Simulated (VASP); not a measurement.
**MgAl4CrO8: single point with PBEsol+U**

The system is MgAl4CrO8.

```xyz
14
Lattice="0.0000 4.0403 4.0403 4.0403 0.0000 4.0403 4.0403 4.0403 0.0000" Properties=species:S:1:pos:R:3 pbc="T T T"
Cr    4.0485    4.0381    0.0121
Mg    2.0286    2.0191    2.0317
Al    5.0540    5.0437    5.0607
Al    5.0538    3.0335    3.0427
Al    3.0435    3.0337    5.0606
Al    3.0434    5.0437    3.0424
O     3.1524    3.1425    3.1416
O     6.9354    5.1923    5.1606
O     4.9452    4.9348    3.1413
O     5.2021    6.9258    5.1605
O     3.1521    4.9350    4.9618
O     6.9355    6.9258    6.9833
O     4.9451    3.1424    4.9616
O     5.2024    5.1924    6.9830
```

```yaml
Program: VASP 6.6.1
Task: single point
Functional: PBEsol
Potentials_or_basis: VASP PAW PBE potentials, release 64 (Cr_pv, Mg, Al, O)
Cutoff: 600 eV
k_mesh: 4 × 4 × 4
Occupations: gaussian, width 0.05 eV
Spin: no spin polarisation
Hubbard_terms: Cr d U = 3.0 eV
```

```json
{
 "Pressure": "4.3 GPa",
 "Largest force": "0.656 eV/Å",
 "Band gap on the k mesh": "1.43 eV (least direct gap 1.78 eV)"
}
```

Forces in eV/Å, atoms in the order of the input:
```
Cr   0.003  0.014 -0.012
Mg   0.000 -0.007 -0.002
Al  -0.001  0.008  0.014
Al   0.006 -0.004 -0.015
Al  -0.005 -0.004  0.018
Al  -0.001  0.010 -0.009
O   -0.039 -0.040 -0.049
O    0.449 -0.448  0.109
O    0.035  0.043 -0.046
O   -0.443  0.438  0.114
O   -0.034  0.042  0.048
O    0.450  0.444 -0.114
O    0.037 -0.038  0.051
O   -0.458 -0.458 -0.105
```

Stress tensor (GPa, compression positive):
```
 5.40 -0.01  0.02
-0.01  5.41  0.00
 0.02  0.00  2.03
```

Levels at points of the mesh, in eV from the valence-band top:
```
           k point  band 34  band 35  band 36  band 37  band 38  band 39  band 40  band 41
(0.00, 0.00, 0.00)    -4.10    -4.05    -0.41    -0.35     1.43     1.98     1.98     2.11
(0.50, 0.00, 0.00)    -4.14    -4.09    -0.22    -0.21     1.82     2.24     2.27     3.72
(0.00, 0.50, 0.00)    -4.14    -4.09    -0.23    -0.21     1.82     2.24     2.27     3.72
(0.00, 0.00, 0.50)    -4.14    -4.09    -0.22    -0.21     1.82     2.24     2.27     3.72
(0.50, 0.50, 0.50)    -4.14    -4.09    -0.23    -0.21     1.82     2.24     2.27     3.72
(0.50, 0.50, 0.00)    -4.19    -4.19    -0.31     0.00     1.98     2.20     2.20     4.42
(0.00, 0.50, 0.50)    -4.15    -4.14    -0.34     0.00     1.97     2.15     2.26     4.34
(0.50, 0.00, 0.50)    -4.15    -4.14    -0.34     0.00     1.97     2.15     2.26     4.34
```

Eigenvalues of the final occupation matrices:
```csv
site,spin,trace,eigenvalues
site 1 d,1,2.17,0.11 0.11 0.12 0.91 0.91
site 1 d,2,2.17,0.11 0.11 0.12 0.91 0.91
```

Wall time 6.8 min on 1 thread of Intel Xeon 8259CL, on a shared host, peak memory 0.49 GiB.

Caveat: the cell stands under pressure; the PAW data sets were made with another functional, which shifts forces and pressure a little; the run has no spin polarisation. Spin polarisation is off, so any magnetic state and its effect on volume and gap are missing.
